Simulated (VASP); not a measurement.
# CdTe (F-43m) in VASP: single point with PBE

Aim: the single point of CdTe with PBE.

Everything below comes from runs of VASP 6.6.1. Logs are shortened: lines on timing, memory, paths and dates and some standing lists are left out, and cuts for length are marked.

**1. The cell of the first run**

It takes space group F-43m (No. 216, cubic). The conventional cell has a = 6.619 Å, b = 6.619 Å, c = 6.619 Å, α = 90.00°, β = 90.00°, γ = 90.00°. Within 3.8 Å of Cd (site symmetry -43m) lie 4 Te at 2.87 Å. Within 3.8 Å of Te (site symmetry -43m) lie 4 Cd at 2.87 Å.

**2. Single point, PBE**

INCAR

```
SYSTEM = CdTe
  PREC = Accurate
  ENCUT = 500
  EDIFF = 1E-6
  ISMEAR = 0
  SIGMA = 0.01
  LREAL = Auto
  LASPH = .True.
  NELM = 120
  ALGO = Normal
  ISIF = 2
  LWAVE = .False.
  LCHARG = .False.
  GGA = PE
  NBANDS = 166
  GGA_COMPAT = .False.
```

KPOINTS

```
Automatic mesh
0
Gamma
  2 2 2
  0.5 0.5 0.5
```

POSCAR

```
CdTe
1.0
   -6.6192623122     -6.6192623122      6.6192623122
    6.6192623122     -6.6192623122     -6.6192623122
    6.6192623122      6.6192623122      6.6192623122
Cd Te
16 16
Direct
    0.2500000000      0.7500000000      0.0000000000
    0.0000000000      0.7500000000      0.2500000000
    0.5000000000      0.5000000000      0.0000000000
    0.2500000000      0.5000000000      0.2500000000
    0.0000000000      0.5000000000      0.5000000000
    0.7500000000      0.7500000000      0.5000000000
    0.5000000000      0.7500000000      0.7500000000
    0.0000000000      0.0000000000      0.0000000000
    0.7500000000      0.2500000000      0.0000000000
    0.5000000000      0.2500000000      0.2500000000
    0.2500000000      0.2500000000      0.5000000000
    0.0000000000      0.2500000000      0.7500000000
    0.7500000000      0.5000000000      0.7500000000
    0.7500000000      0.0000000000      0.2500000000
    0.5000000000      0.0000000000      0.5000000000
    0.2500000000      0.0000000000      0.7500000000
    0.2500000000      0.7500000000      0.7500000000
    0.0000000000      0.7500000000      0.0000000000
    0.5000000000      0.5000000000      0.7500000000
    0.2500000000      0.5000000000      0.0000000000
    0.0000000000      0.5000000000      0.2500000000
    0.7500000000      0.7500000000      0.2500000000
    0.5000000000      0.7500000000      0.5000000000
    0.0000000000      0.0000000000      0.7500000000
    0.7500000000      0.2500000000      0.7500000000
    0.5000000000      0.2500000000      0.0000000000
    0.2500000000      0.2500000000      0.2500000000
    0.0000000000      0.2500000000      0.5000000000
    0.7500000000      0.5000000000      0.5000000000
    0.7500000000      0.0000000000      0.0000000000
    0.5000000000      0.0000000000      0.2500000000
    0.2500000000      0.0000000000      0.5000000000
```

Potentials or basis: VASP PAW PBE potentials, release 64 (Cd, Te).

The run is started by

```console
> cat potpaw_PBE.64/Cd/POTCAR potpaw_PBE.64/Te/POTCAR > POTCAR
> mpirun -np 1 vasp_std > vasp.out
```

OUTCAR:

```text
SYSTEM = CdTe
   PREC = Accurate
   ENCUT = 500
   EDIFF = 1E-6
   ISMEAR = 0
   LREAL = Auto
   LASPH = .True.
   NELM = 120
   ISIF = 2
   GGA = PE

 ion  position               nearest neighbor table
   1  0.250  0.750  0.000-  17 2.87  18 2.87  20 2.87  31 2.87
   2  0.000  0.750  0.250-  18 2.87  21 2.87  22 2.87  32 2.87
   3  0.500  0.500  0.000-  19 2.87  20 2.87  22 2.87  26 2.87
   4  0.250  0.500  0.250-  20 2.87  21 2.87  23 2.87  27 2.87
   5  0.000  0.500  0.500-  17 2.87  21 2.87  28 2.87  29 2.87
   6  0.750  0.750  0.500-  22 2.87  23 2.87  24 2.87  29 2.87
[... 24 lines left out ...]
  31  0.500  0.000  0.250-   1 2.87  10 2.87  14 2.87  15 2.87
  32  0.250  0.000  0.500-   2 2.87  11 2.87  15 2.87  16 2.87

  LATTYP: Found a body centered cubic cell.
 ALAT       =    13.2385246244

  Lattice vectors:

 A1 = (  -6.6192623122,  -6.6192623122,   6.6192623122)
 A2 = (   6.6192623122,  -6.6192623122,  -6.6192623122)
 A3 = (   6.6192623122,   6.6192623122,   6.6192623122)

Analysis of symmetry for initial positions (statically):
=====================================================================
 Subroutine PRICEL returns following result:

  LATTYP: Found a face centered cubic cell.
 ALAT       =     6.6192623122

  Lattice vectors:

 A1 = (   3.3096311561,   0.0000000000,  -3.3096311561)
 A2 = (  -0.0000000000,   3.3096311561,  -3.3096311561)
 A3 = (   3.3096311561,   3.3096311561,   0.0000000000)

  16 primitive cells build up your supercell.

 Routine SETGRP: Setting up the symmetry group for a
 body centered cubic supercell.

 Subroutine GETGRP returns: Found 24 space group operations
 (whereof 24 operations were pure point group operations)
 out of a pool of 48 trial point group operations.

The static configuration has the point symmetry T_d .

Analysis of symmetry for dynamics (positions and initial velocities):
=====================================================================
 Subroutine PRICEL returns following result:

  LATTYP: Found a face centered cubic cell.
 ALAT       =     6.6192623122

  Lattice vectors:

 A1 = (   3.3096311561,   0.0000000000,  -3.3096311561)
 A2 = (  -0.0000000000,   3.3096311561,  -3.3096311561)
 A3 = (   3.3096311561,   3.3096311561,   0.0000000000)

  16 primitive cells build up your supercell.

 Routine SETGRP: Setting up the symmetry group for a
 body centered cubic supercell.

 Subroutine GETGRP returns: Found 24 space group operations
 (whereof 24 operations were pure point group operations)
 out of a pool of 48 trial point group operations.

The dynamic configuration has the point symmetry T_d .

 Subroutine INISYM returns: Found 24 space group operations
 (whereof 24 operations are pure point group operations),
 and found    16 'primitive' translations

----------------------------------------------------------------------------------------

                                     Primitive cell

  volume of cell :      72.5051

  direct lattice vectors                    reciprocal lattice vectors
     3.309631156  0.000000000 -3.309631156     0.151074236 -0.151074236 -0.151074236
    -0.000000000  3.309631156 -3.309631156    -0.151074236  0.151074236 -0.151074236
     3.309631156  3.309631156  0.000000000     0.151074236  0.151074236  0.151074236

  length of vectors
     4.680525267  4.680525267  4.680525267     0.261668253  0.261668253  0.261668253

  position of ions in fractional coordinates (direct lattice)
     0.000000000  0.000000000  1.000000000
     0.250000000  0.250000000  0.250000000

  ion indices of the primitive-cell ions
   primitive index   ion index
                 1           1
                 2          17

----------------------------------------------------------------------------------------

 KPOINTS: Automatic mesh

Automatic generation of k-mesh.
 Grid dimensions read from file:
 generate k-points for:    2    2    2

 Generating k-lattice:

  Cartesian coordinates                     Fractional coordinates (reciprocal lattice)
     0.000000000 -0.037768559  0.037768559     0.500000000  0.000000000  0.000000000
     0.037768559 -0.037768559  0.000000000     0.000000000  0.500000000  0.000000000
     0.037768559  0.000000000  0.037768559     0.000000000  0.000000000  0.500000000

  Length of vectors
     0.053412809  0.053412809  0.053412809

  Shift w.r.t. Gamma in fractional coordinates (k-lattice)
     0.500000000  0.500000000  0.500000000

 Subroutine IBZKPT returns following result:
 ===========================================

 Found      2 irreducible k-points:

 Following reciprocal coordinates:
            Coordinates               Weight
  0.250000  0.250000  0.250000      2.000000
 -0.250000  0.250000  0.250000      6.000000
   k-points           NKPTS =      2   k-points in BZ     NKDIM =      2   number of bands    NBANDS=    166
   number of dos      NEDOS =    301   number of ions     NIONS =     32
   total plane-waves  NPLWV = 592704
   dimension x,y,z NGX =    84 NGY =   84 NGZ =   84
   dimension x,y,z NGXF=   168 NGYF=  168 NGZF=  168
   ions per type =              16  16
   NGX,Y,Z   is equivalent  to a cutoff of  12.18, 12.18, 12.18 a.u.
   NGXF,Y,Z  is equivalent  to a cutoff of  24.36, 24.36, 24.36 a.u.
 SYSTEM =  CdTe
   PREC   = accura    normal or accurate (medium, high low for compatibility)
   ISTART =      0    job   : 0-new  1-cont  2-samecut
   ICHARG =      2    charge: 1-file 2-atom 10-const
   ISPIN  =      1    spin polarized calculation?
   LNONCOLLINEAR =      F non collinear calculations
   LSORBIT =      F    spin-orbit coupling
   LASPH  =      T    aspherical Exc in radial PAW
   ENCUT  =  500.0 eV  36.75 Ry    6.06 a.u.  20.90 20.90 20.90*2*pi/ulx,y,z
   NELM   =    120;   NELMIN=  2; NELMDL= -5     # of ELM steps
   EDIFF  = 0.1E-05   stopping-criterion for ELM
   LREAL  =      T    real-space projection
   EDIFFG = 0.1E-04   stopping-criterion for IOM
   NSW    =      0    number of steps for IOM
[... 5 lines left out ...]
   TEBEG  =    0.0;   TEEND  =   0.0 temperature during run
   PSTRESS=    0.0 pullay stress
   NELECT =     288.0000    total number of electrons
   NUPDOWN=      -1.0000    fix difference up-down
   EMIN   =  10.00;   EMAX   =-10.00  energy-range for DOS
   EFERMI =   0.00;   METHOD = LEGACY
   ISMEAR =     0;   SIGMA  =   0.01  broadening in eV -4-tet -1-fermi 0-gaus
   EFERMI_NEDOS =   21; number of points for ismear=-14 and -15
   IALGO  =     38    algorithm
   IMIX   =      4    mixing-type and parameters
     AMIX     =   0.40;   BMIX     =  1.00
     AMIX_MAG =   1.60;   BMIX_MAG =  1.00
  volume/ion in A,a.u.               =      36.25       244.64
  Fermi-wavevector in a.u.,A,eV,Ry     =   1.028907  1.944352 14.403799  1.058649
  Thomas-Fermi vector in A             =   2.162927
   LORBIT       =      0    0 simple, 1 ext, 2 COOP (PROOUT), +10 PAW based schemes
   GGA     = PE    functional components
   LHFCALC =     F    Hartree Fock is set to
   AEXX    =    0.0000 exact exchange contribution
   IVDW    =     0    specifies the selected vdW correction
   LEPSILON=     F    determine dielectric tensor
   LRPA    =     F    only Hartree local field effects (RPA)
 non-spin polarized calculation
 Gauss-broadening in eV      SIGMA  =   0.01
  energy-cutoff  :      500.00
  volume of cell :     1160.08
 maximum number of plane-waves:     29472
   NGX = 41   NGY = 41   NGZ = 41

 number of electron     288.0000177 magnetization

 Free energy of the ion-electron system (eV)
  ---------------------------------------------------
  ext. energy  EPLUGINS =         0.00000000
  ---------------------------------------------------
  free energy    TOTEN  =       -77.05868209 eV

  energy without entropy =      -77.05868209  energy(sigma->0) =      -77.05868209

 E-fermi :   1.5412     XC(G=0):  -8.3070

 val. band max:        1.4663551948   @ k =  -0.2500   0.2500   0.2500
 cond. band min:       3.6392399604   @ k =  -0.2500   0.2500   0.2500
 fundamental gap:      2.1728847656
 Fermi energy:         1.5411784018

 k-point     1 :       0.2500    0.2500    0.2500
  band No.  band energies     occupation
      1      -8.8679      2.00000
      2      -8.8679      2.00000
      3      -8.8679      2.00000
      4      -8.8679      2.00000
      5      -8.6486      2.00000
      6      -8.6486      2.00000
[... 148 lines left out ...]
    155       4.7270      0.00000
    156       4.7270      0.00000

 k-point     2 :      -0.2500    0.2500    0.2500
  band No.  band energies     occupation
      1      -8.9725      2.00000
      2      -8.7796      2.00000
      3      -8.7796      2.00000
      4      -8.7796      2.00000
      5      -8.7796      2.00000
      6      -8.7008      2.00000
[... 148 lines left out ...]
    155       4.8336      0.00000
    156       5.0358      0.00000
 [bands above 156 left out]

------------------------ aborting loop because EDIFF is reached ----------------------------------------

  FORCE on cell =-STRESS in cart. coord.  units (eV):
  Direction    XX          YY          ZZ          XY          YZ          ZX
  --------------------------------------------------------------------------------------
  -------------------------------------------------------------------------------------
  Total        0.9569844      0.9569844      0.9569844     -0.0000000     -0.0000000      0.0000000
  in kB        1.3216811      1.3216811      1.3216811     -0.0000000     -0.0000000      0.0000000
  external PRESSURE =       1.3216811 kB  Pullay stress =       0.0000000 kB

 VOLUME and BASIS-vectors are now :
 -----------------------------------------------------------------------------
  energy-cutoff  :      500.00
  volume of cell :     1160.08
      direct lattice vectors                 reciprocal lattice vectors
    -6.619262312 -6.619262312  6.619262312     0.000000000 -0.075537118  0.075537118
     6.619262312 -6.619262312 -6.619262312     0.075537118 -0.075537118  0.000000000
     6.619262312  6.619262312  6.619262312     0.075537118  0.000000000  0.075537118

 POSITION                                       TOTAL-FORCE (eV/Angst)
 -----------------------------------------------------------------------------------
      3.30963     -6.61926     -3.30963        -0.000000      0.000000     -0.000000
      6.61926     -3.30963     -3.30963         0.000000      0.000000      0.000000
      0.00000     -6.61926      0.00000         0.000000      0.000000      0.000000
      3.30963     -3.30963      0.00000        -0.000000      0.000000     -0.000000
      6.61926      0.00000      0.00000        -0.000000     -0.000000      0.000000
      3.30963     -6.61926      3.30963        -0.000000     -0.000000     -0.000000
[... 24 lines left out ...]
     -1.65482     -1.65482      4.96445         0.000000     -0.000000      0.000000
      1.65482      1.65482      4.96445         0.000000     -0.000000      0.000000
 -----------------------------------------------------------------------------------
    total drift:                                0.000003     -0.000002      0.000003

  FREE ENERGIE OF THE ION-ELECTRON SYSTEM (eV)
  ---------------------------------------------------
  free  energy   TOTEN  =       -77.0586820886 eV

  energy  without entropy=      -77.0586820886  energy(sigma->0) =      -77.05868209
```

Wall time 20 min (1 thread of Oxide Virtual Turin-like, shared host); peak memory 1.1 GiB.

What came out:

```yaml
Free_energy: -77.0587 eV
Pressure: 0.1 GPa
Band_gap_on_the_k_mesh: 2.17 eV
```

Levels at points of the mesh, in eV from the valence-band top:
```tsv
k point	band 142	band 143	band 144	band 145	band 146	band 147
(0.25, 0.25, 0.25)	-0.05	-0.05	-0.05	2.20	2.20	2.20
```

Caveat: spin-orbit coupling is left out, which moves the levels of the heavy elements; a shifted mesh leaves out Γ, where band edges can lie.
